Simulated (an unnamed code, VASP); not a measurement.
**Pt: VASP beside the unnamed code**

Contents of INCAR:

```
SYSTEM = Pt
PREC = Accurate
ENCUT = 500
EDIFF = 1E-7
ISMEAR = 0
SIGMA = 0.1
LREAL = .FALSE.
LASPH = .TRUE.
NELM = 120
ALGO = Normal
ISIF = 3
LWAVE = .FALSE.
LCHARG = .FALSE.
GGA = PE
IBRION = 2
NSW = 90
EDIFFG = -0.04
GGA_COMPAT = .FALSE.
NELMIN = 4
```

File KPOINTS:

```
Automatic mesh
0
G
  6 6 6
  0 0 0
```

The input POSCAR:

```
Pt
1.0
    0.0000000000      2.6240086575      2.6240086575
    2.6240086575      0.0000000000      2.6240086575
    2.6240086575      2.6240086575      0.0000000000
Pt
2
Direct
    0.5000000000      0.5000000000      0.5000000000
    0.7500000000      0.7500000000      0.7500000000
```

Input for the unnamed code:

```yaml
crystal:
  lattice:
    - [0.0, 2.6240086575, 2.6240086575]
    - [2.6240086575, 0.0, 2.6240086575]
    - [2.6240086575, 2.6240086575, 0.0]
  atoms:
    - { symbol: Pt, position: [0.5, 0.5, 0.5] }
    - { symbol: Pt, position: [0.75, 0.75, 0.75] }
basis:
  ecutwfc: 420
kpoints:
  mp_grid: { grid: [6, 6, 6] }
hamiltonian:
  xc: pbe
scf:
  occupations: { method: gaussian, width: 0.1 }
  lower_state_search: "off"
output:
  forces: true
  stress: true
  eigenvalues: true
relax:
  adjacent_minimum: "off"
  f_tol: 0.04
  max_steps: 70
  cell: { stress_tol: 0.4 }
```

Alike in both runs: task relaxation of cell and atoms; functional PBE; k mesh 6 × 6 × 6; occupations gaussian, width 0.1 eV; no spin polarisation.

|  | VASP | unnamed code |
| --- | --- | --- |
| version | VASP 6.6.1 | unnamed code |
| potentials or method | VASP PAW PBE potentials, release 64 (Pt), cutoff 500 eV | scalar-relativistic, plane waves, PAW |
| valence electrons in the cell | 20 | 36 |

VASP gave:

| Quantity | Value |
| --- | --- |
| gap on the k mesh at the Fermi level, each at its own relaxed structure (eV) | none |
| relaxed volume (Å³/atom) | 24.08 |
| relaxed cell length with the largest relative difference (Å) | 4.084 |

**Question.** What did the unnamed code give for the same quantities?

**Answer.** gap on the k mesh at the Fermi level, each at its own relaxed structure (eV): none; relaxed volume (Å³/atom): 24.12; relaxed cell length with the largest relative difference (Å): 4.086.

A gap of «none» marks a metal or a gap that the smearing closes. VASP's potentials hold 20 valence electrons a cell and the unnamed code's 36, so a difference there can come from the potentials and not from the codes.

Neither program's run includes spin-orbit coupling. Noted on VASP's run: the volume moved by over 15 %.
